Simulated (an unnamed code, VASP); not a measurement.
**CaGe3N in VASP and in the unnamed code**

```
CELL_PARAMETERS angstrom
4.96422 0.00000 0.42867
0.00000 3.92937 0.00000
0.38936 0.00000 5.22207
ATOMIC_POSITIONS crystal
Ca 0.59865 0.50000 0.50125
Ge 0.09900 0.00000 0.68143
Ge 0.14911 0.50000 0.06811
Ge 0.50225 0.00000 0.03930
N 0.72329 0.00000 0.70991
```

Change from the starting cell: species swapped into the K3ClO type (Pm, No. 6).

Alike in both runs: functional PBE; k mesh 4 × 4 × 4; occupations gaussian, width 0.1 eV; no spin polarisation.

The unnamed code relaxed the structure, and its values are those at the end. VASP's run is a single point on that final structure, the one shown.

|  | VASP | unnamed code |
| --- | --- | --- |
| version | VASP 6.6.1 | unnamed code |
| potentials or method | VASP PAW PBE potentials, release 64 (Ca_sv, Ge_d, N) | scalar-relativistic, plane waves, PAW |
| plane-wave cutoff (eV) | 520 | 420 |
| valence electrons in the cell | 57 | 57 |

|  | VASP | unnamed code | unnamed code less VASP |
| --- | --- | --- | --- |
| gap on the k mesh at the Fermi level (eV) | none | none | - |
| pressure (GPa) | 0.0 | -0.1 | -0.03 |
| rms of the force components (eV/Å) | 0.020 | 0.008 | -0.0122 |

A gap of «none» marks a metal or a gap that the smearing closes.

The k mesh is coarse, so the values compare programs but aren't converged.

Time and hardware:

|  | VASP | unnamed code |
| --- | --- | --- |
| wall time | not given | 232 s |
| run on | 1 core | 1 thread |
| processor | Intel Xeon Platinum 8259CL (Skylake/Cascade Lake) | Intel Xeon at 2.7 GHz |
| launch command | `mpirun -np 1 vasp_std > vasp.out` | `dft run input.yaml --threads 1 --pin off --max-ram 2560MiB --backend cpu --events-out ev --progress --plain --runs-dir out` |

Each time is that of a single run on a shared host, so it is rough. The unnamed code's time covers its whole relaxation, of 31 steps. The unnamed code was a development build. These times show the scale of the cost.
